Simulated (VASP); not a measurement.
# Ga2SbP (P-4m2) in VASP: a series of runs, part 2 of 2

VASP 6.6.1. The steps go on from the part before.

## Step 3: Single point, r2SCAN (biaxial xy strain -0.7%)

POSCAR

```
Ga2SbP
1.0
    4.0635642584      0.0000000000      0.0000000000
    0.0000000000      4.0635642584      0.0000000000
    0.0000000000      0.0000000000      5.8034925878
P Ga Sb
1 2 1
Direct
    0.0000000000      0.0000000000      0.0000000000
    0.0000000000      0.5000000000      0.7761964639
    0.5000000000      0.0000000000      0.2238035361
    0.5000000000      0.5000000000      0.5000000000
```

INCAR.step1

```
SYSTEM = Ga2SbP
ALGO     = Normal         ! electronic algorithm
EDIFF    = 1E-4           ! SCF threshold, eV
ENCUT    = 520            ! plane-wave cutoff, eV
GGA      = PE             ! functional
ISMEAR   = 0              ! smearing method
LASPH    = .True.         ! aspherical terms in the spheres
LCHARG   = .False.        ! write CHGCAR
LREAL    = .False.        ! projectors in reciprocal space
LWAVE    = .True.         ! write WAVECAR
NBANDS   = 26             ! bands
NELM     = 80             ! most SCF steps
PREC     = Accurate       ! precision mode
SIGMA    = 0.01           ! smearing width, eV
```

INCAR.step2

```
SYSTEM = Ga2SbP
ALGO     = Normal         ! electronic algorithm
EDIFF    = 1E-6           ! SCF threshold, eV
ENCUT    = 520            ! plane-wave cutoff, eV
ISIF     = 2              ! what is computed and relaxed
ISMEAR   = 0              ! smearing method
ISTART   = 1            
LASPH    = .True.         ! aspherical terms in the spheres
LCHARG   = .False.        ! write CHGCAR
LMIXTAU  = .True.       
LREAL    = .False.        ! projectors in reciprocal space
LWAVE    = .False.        ! write WAVECAR
METAGGA  = R2SCAN         ! meta-GGA
NBANDS   = 26             ! bands
NELM     = 80             ! most SCF steps
PREC     = Accurate       ! precision mode
SIGMA    = 0.01           ! smearing width, eV
```

KPOINTS

```
k-points
0
Gamma
  6 6 4
  0 0 0
```

Potentials or basis: VASP PAW PBE potentials, release 64 (P, Ga_d, Sb).

Started as:

```console
cat potpaw_PBE.64/P/POTCAR potpaw_PBE.64/Ga_d/POTCAR potpaw_PBE.64/Sb/POTCAR > POTCAR
cp INCAR.step1 INCAR
mpirun -np 1 vasp_std > vasp.out
cp INCAR.step2 INCAR
mpirun -np 1 vasp_std > vasp.out
```

Run time: 7.5 min. Hardware: 1 thread of Intel Xeon 8259CL, shared host; peak memory 0.25 GiB.

The run converged. Its results:

- Free energy: -58.7291 eV
- Pressure: 1.0 GPa
- Largest force: 0.015 eV/Å
- Band gap on the k mesh: 0.51 eV

Forces in eV/Å, atoms in the order of the input:
```
P    0.000  0.000  0.000
Ga   0.000  0.000  0.015
Ga   0.000  0.000 -0.015
Sb   0.000  0.000  0.000
```

Stress tensor (GPa, compression positive):
```
1.20 0.00 0.00
0.00 1.20 0.00
0.00 0.00 0.72
```

Levels at points of the mesh, in eV from the valence-band top:
| k point | band 14 | band 15 | band 16 | band 17 | band 18 | band 19 | band 20 | band 21 | band 22 | band 23 |
| --- | --- | --- | --- | --- | --- | --- | --- | --- | --- | --- |
| (0.00, 0.00, 0.00) | -3.20 | -3.20 | -0.31 | 0.00 | 0.00 | 0.51 | 1.18 | 2.13 | 3.34 | 3.34 |
| (0.50, 0.00, 0.00) | -5.88 | -3.77 | -3.64 | -2.30 | -0.69 | 1.92 | 3.43 | 4.81 | 5.00 | 5.29 |
| (0.50, 0.50, 0.00) | -7.32 | -3.34 | -3.03 | -3.03 | -2.68 | 1.05 | 1.30 | 1.30 | 1.73 | 9.04 |
| (0.00, 0.00, 0.50) | -4.03 | -2.73 | -2.73 | -1.23 | -1.23 | 1.21 | 1.84 | 3.12 | 3.96 | 6.11 |
| (0.50, 0.00, 0.50) | -6.81 | -2.26 | -1.56 | -1.42 | -0.54 | 0.58 | 1.53 | 3.88 | 4.11 | 4.49 |
| (0.50, 0.50, 0.50) | -7.15 | -3.87 | -3.87 | -3.76 | -3.62 | 4.22 | 4.22 | 4.35 | 4.73 | 5.24 |

Caveat: the cell differs from its parent crystal (biaxial xy strain -0.7%); semilocal functionals underestimate gaps, and a narrow one can read as zero; the PAW data sets were made with another functional, which shifts forces and pressure a little; spin-orbit coupling is left out, which moves the levels of the heavy elements. A k mesh can miss the band edges.

## Step 4: Single point, r2SCAN (uniaxial z strain -1.4%)

POSCAR

```
Ga2SbP
1.0
    4.0926218737      0.0000000000      0.0000000000
    0.0000000000      4.0926218737      0.0000000000
    0.0000000000      0.0000000000      5.7199222945
P Ga Sb
1 2 1
Direct
    0.0000000000      0.0000000000      0.0000000000
    0.0000000000      0.5000000000      0.7763536347
    0.5000000000      0.0000000000      0.2236463653
    0.5000000000      0.5000000000      0.5000000000
```

INCAR.step1

```
PREC = Accurate
ENCUT = 520
ISMEAR = 0
SIGMA = 0.01
LREAL = F
LASPH = T
NELM = 60
NBANDS = 26
GGA = PE
ALGO = Normal
EDIFF = 1E-4
LWAVE = T
LCHARG = F
```

INCAR.step2

```
PREC = Accurate
ENCUT = 520
EDIFF = 1E-6
ISMEAR = 0
SIGMA = 0.01
LREAL = F
LASPH = T
NELM = 60
ALGO = Normal
ISIF = 2
LWAVE = F
LCHARG = T
METAGGA = R2SCAN
LMIXTAU = T
LELF = T
LVHAR = T
NBANDS = 26
ISTART = 1
```

KPOINTS

```
Automatic mesh
0
Gamma
  6 6 4
```

Potentials or basis: VASP PAW PBE potentials, release 64 (P, Ga_d, Sb).

Started as:

```console
cat potpaw_PBE.64/P/POTCAR potpaw_PBE.64/Ga_d/POTCAR potpaw_PBE.64/Sb/POTCAR > POTCAR
cp INCAR.step1 INCAR
mpirun -np 1 vasp_std > vasp.out
cp INCAR.step2 INCAR
mpirun -np 1 vasp_std > vasp.out
```

OUTCAR:

```text
PREC = Accurate
   ENCUT = 520
   EDIFF = 1E-6
   ISMEAR = 0
   LREAL = F
   LASPH = T
   NELM = 60
   ISIF = 2
   METAGGA = R2SCAN
   ISTART = 1

 ion  position               nearest neighbor table
   1  0.000  0.000  0.000-   2 2.41   3 2.41   2 2.41   3 2.41
   2  0.000  0.500  0.776-   1 2.41   1 2.41   4 2.59   4 2.59
   3  0.500  0.000  0.224-   1 2.41   1 2.41   4 2.59   4 2.59
   4  0.500  0.500  0.500-   2 2.59   3 2.59   3 2.59   2 2.59

  LATTYP: Found a simple tetragonal cell.
[... 895 lines left out ...]
  Direction    XX          YY          ZZ          XY          YZ          ZX
  --------------------------------------------------------------------------------------
  -------------------------------------------------------------------------------------
  Total        0.4765201      0.4765201      1.0026462      0.0000000      0.0000000      0.0000000
  in kB        7.9689010      7.9689010     16.7673687      0.0000000      0.0000000      0.0000000
  external PRESSURE =      10.9017236 kB  Pullay stress =       0.0000000 kB

 VOLUME and BASIS-vectors are now :
 -----------------------------------------------------------------------------
  energy-cutoff  :      520.00
  volume of cell :       95.81
      direct lattice vectors                 reciprocal lattice vectors
     4.092621874  0.000000000  0.000000000     0.244342143  0.000000000  0.000000000
     0.000000000  4.092621874  0.000000000     0.000000000  0.244342143  0.000000000
     0.000000000  0.000000000  5.719922294     0.000000000  0.000000000  0.174827550

 POSITION                                       TOTAL-FORCE (eV/Angst)
 -----------------------------------------------------------------------------------
      0.00000      0.00000      0.00000         0.000000      0.000000     -0.000000
      0.00000      2.04631      4.44068        -0.000000     -0.000000      0.011235
      2.04631      0.00000      1.27924         0.000000      0.000000     -0.011235
      2.04631      2.04631      2.85996         0.000000      0.000000     -0.000000
 -----------------------------------------------------------------------------------
    total drift:                                0.000000     -0.000000     -0.000000

  FREE ENERGIE OF THE ION-ELECTRON SYSTEM (eV)
  ---------------------------------------------------
  free  energy   TOTEN  =       -58.7272226761 eV

  energy  without entropy=      -58.7272226761  energy(sigma->0) =      -58.72722268
```

It took 7 min on 1 thread of Intel Xeon 8259CL, shared host; peak memory 0.26 GiB.

Results:

| Quantity | Value |
| --- | --- |
| Free energy | -58.7272 eV |
| Pressure | 1.1 GPa |
| Largest force | 0.011 eV/Å |
| Band gap on the k mesh | 0.53 eV |

Forces on the atoms (eV/Å):
```
P    0.000  0.000  0.000
Ga   0.000  0.000  0.011
Ga   0.000  0.000 -0.011
Sb   0.000  0.000  0.000
```

Levels at points of the mesh, in eV from the valence-band top:
```csv
k point,band 14,band 15,band 16,band 17,band 18,band 19,band 20,band 21,band 22,band 23
"(0.00, 0.00, 0.00)",-3.23,-3.23,-0.17,0.00,0.00,0.53,1.12,2.13,3.42,3.42
"(0.50, 0.00, 0.00)",-5.79,-3.65,-3.51,-2.31,-0.76,1.88,3.35,4.96,5.07,5.35
"(0.50, 0.50, 0.00)",-7.31,-3.23,-2.92,-2.92,-2.60,1.16,1.42,1.42,1.83,9.07
"(0.00, 0.00, 0.50)",-3.88,-2.74,-2.74,-1.27,-1.27,1.15,1.81,3.17,4.00,6.15
"(0.50, 0.00, 0.50)",-6.75,-2.27,-1.41,-1.29,-0.60,0.60,1.62,4.04,4.08,4.48
"(0.50, 0.50, 0.50)",-7.12,-3.81,-3.81,-3.69,-3.59,4.43,4.43,4.53,4.95,5.49
```

Caveat: the cell differs from its parent crystal (uniaxial z strain -1.4%); semilocal functionals underestimate gaps, and a narrow one can read as zero; the PAW data sets were made with another functional, which shifts forces and pressure a little; spin-orbit coupling is left out, which moves the levels of the heavy elements.

## Step 5: Summary

| level | cell | smearing | gap on the mesh (eV) | pressure (GPa) | largest force (eV/Å) |
| --- | --- | --- | --- | --- | --- |
| PBE | a = 4.064, b = 4.064, c = 5.803 Å, 4 atoms, biaxial xy strain -0.7% | fermi-dirac 0.02 eV | 0.18 | 3.2 | 0.07 |
| r2SCAN | a = 4.064, b = 4.064, c = 5.803 Å, 4 atoms, biaxial xy strain -0.7% | gaussian 0.01 eV | 0.51 | 1.0 | 0.01 |
| r2SCAN | a = 4.093, b = 4.093, c = 5.720 Å, 4 atoms, uniaxial z strain -1.4% | gaussian 0.01 eV | 0.53 | 1.1 | 0.01 |

Alike in all rows: task single point; potentials or basis VASP PAW PBE potentials, release 64 (P, Ga_d, Sb); no spin polarisation; k mesh 6 × 6 × 4; cutoff (eV) 520.

Caveats: semilocal functionals underestimate gaps, and a narrow one can read as zero; spin-orbit coupling is left out, which moves the levels of the heavy elements; the PAW data sets were made with another functional, which shifts forces and pressure a little (at least some runs); the cell stands under pressure (at least some runs).

Total energies depend on the potentials used, so only differences within one code and one set of settings carry meaning.
